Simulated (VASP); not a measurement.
Here is a VASP 6.6.1 calculation.

Contents of INCAR:

```
PREC = Accurate
ENCUT = 600
EDIFF = 1E-6
ISMEAR = 0
SIGMA = 0.1
LREAL = F
LASPH = T
NELM = 120
ALGO = Normal
ISIF = 2
LWAVE = F
LCHARG = T
GGA = PE
IVDW = 12
LELF = T
LVHAR = T
NBANDS = 23
GGA_COMPAT = F
```

Contents of KPOINTS:

```
regular mesh
0
Gamma
  6 6 6
```

POSCAR

```
KRe3
1.0
    0.0000000000      3.1599379552      3.1599379552
    3.1599379552      0.0000000000      3.1599379552
    3.1599379552      3.1599379552      0.0000000000
K Re
1 3
Direct
    0.0000000000      0.0000000000      0.0000000000
    0.5000000000      0.5000000000      0.5000000000
    0.2500000000      0.2500000000      0.2500000000
    0.7500000000      0.7500000000      0.7500000000
```

Potentials or basis: VASP PAW PBE potentials, release 64 (K_sv, Re).

Launch:

```console
$ cat potpaw_PBE.64/K_sv/POTCAR potpaw_PBE.64/Re/POTCAR > POTCAR
$ mpirun -np 1 vasp_std > vasp.out
```

(1) Predict the dispersion energy per atom.

(2) Estimate the pressure.

(3) Estimate the band gap on the k mesh.

Results:

(1) -0.579 eV.

(2) 3.7 GPa.

(3) zero (bands 15 and 16 overlap by 2.03 eV).

Caveat: the cell stands under pressure; spin-orbit coupling is left out, which moves the levels of the heavy elements.

Time and hardware: the PBE+D3(BJ) single point behind this (4 atoms in its input) took 25 s of wall time on one MPI rank of Intel Xeon 8481C. The host was shared with other jobs, which can slow a run.
